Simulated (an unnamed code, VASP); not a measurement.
TaSi2 in VASP and in the unnamed code

The input INCAR:

```
SYSTEM = TaSi2
  PREC = Accurate
  ENCUT = 520
  EDIFF = 1E-6
  ISMEAR = 0
  SIGMA = 0.15
  LREAL = .FALSE.
  LASPH = .TRUE.
  NELM = 60
  ALGO = Normal
  ISIF = 2
  LWAVE = .FALSE.
  LCHARG = .FALSE.
  GGA = PE
  NBANDS = 38
```

KPOINTS

```
regular mesh
0
G
  9 9 6
  0 0 0
```

The input POSCAR:

```
TaSi2
1.0
    4.8060235202      0.0000000000      0.0000000000
   -2.4030117601      4.1621384597      0.0000000000
    0.0000000000      0.0000000000      6.5995345254
Ta Si
3 6
Direct
    0.3651691992      0.0000000000     -0.0654591621
    0.5000000000      0.5000000000      0.6666666667
    0.0000000000      0.5000000000      0.3333333333
    0.1589152396      0.3178304793      0.0000000000
    0.8410847604      0.1589152396      0.6666666667
    0.6821695207      0.8410847604      0.3333333333
    0.8410847604      0.6821695207      0.0000000000
    0.1589152396      0.8410847604      0.6666666667
    0.3178304793      0.1589152396      0.3333333333
```

Input for the unnamed code:

```yaml
crystal:
  lattice:
    - [4.8060235202, 0.0, 0.0]
    - [-2.4030117601, 4.1621384597, 0.0]
    - [0.0, 0.0, 6.5995345254]
  atoms:
    - { symbol: Ta, position: [0.3651691992, 0.0, -0.0654591621] }
    - { symbol: Ta, position: [0.5, 0.5, 0.6666666667] }
    - { symbol: Ta, position: [0.0, 0.5, 0.3333333333] }
    - { symbol: Si, position: [0.1589152396, 0.3178304793, 0.0] }
    - { symbol: Si, position: [0.8410847604, 0.1589152396, 0.6666666667] }
    - { symbol: Si, position: [0.6821695207, 0.8410847604, 0.3333333333] }
    - { symbol: Si, position: [0.8410847604, 0.6821695207, 0.0] }
    - { symbol: Si, position: [0.1589152396, 0.8410847604, 0.6666666667] }
    - { symbol: Si, position: [0.3178304793, 0.1589152396, 0.3333333333] }
basis:
  ecutwfc: 420
kpoints:
  mp_grid: { grid: [9, 9, 6] }
hamiltonian:
  xc: pbe
  pseudopotentials: { kind: paw, paw: { folder: soft_1 } }
scf:
  occupations: { method: gaussian, width: 0.15 }
output:
  forces: true
  stress: true
  eigenvalues: true
  write_density: true
  write_potential: true
  elf: true
  volumetric_format: npy
```

Alike in both runs: task single point; functional PBE; k mesh 9 × 9 × 6; occupations gaussian, width 0.15 eV; no spin polarisation.

|  | VASP | unnamed code |
| --- | --- | --- |
| version | VASP 6.6.1 | unnamed code |
| potentials or method | VASP PAW PBE potentials, release 64 (Ta_pv, Si) | scalar-relativistic, plane waves, PAW |
| plane-wave cutoff (eV) | 520 | 420 |
| valence electrons in the cell | 57 | 63 |

```tsv
	VASP	unnamed code	unnamed code less VASP
gap on the k mesh at the Fermi level (eV)	none	none	-
pressure (GPa)	20.1	20.1	-0.04
traceless stress, the component that is largest in VASP (GPa)	9.51	9.52	+0.011
rms of the force components (eV/Å)	4.861	4.856	-0.0048
```

Atom by atom the forces differ by 0.006 eV/Å (rms over components). A gap of «none» marks a metal or a gap that the smearing closes. With one functional, cell and mesh, what is left measures potentials, basis and numerics. VASP's potentials hold 57 valence electrons a cell and the unnamed code's 63, so a difference there can come from the potentials and not from the codes.

Neither program's run includes spin-orbit coupling.

Cost of the runs:

- unnamed code: 44 s of wall time on 4 threads of an Intel Xeon Platinum 8259CL (Skylake/Cascade Lake), started by `dft run input.yaml --threads 4 --pin off --max-ram 8192MiB --backend cpu --events-out ev --progress --plain --runs-dir out`.

Each time is that of a single run on a shared host, so it is rough. A run may also have computed things that aren't shown. The unnamed code was a development build. These times show the scale of the cost.
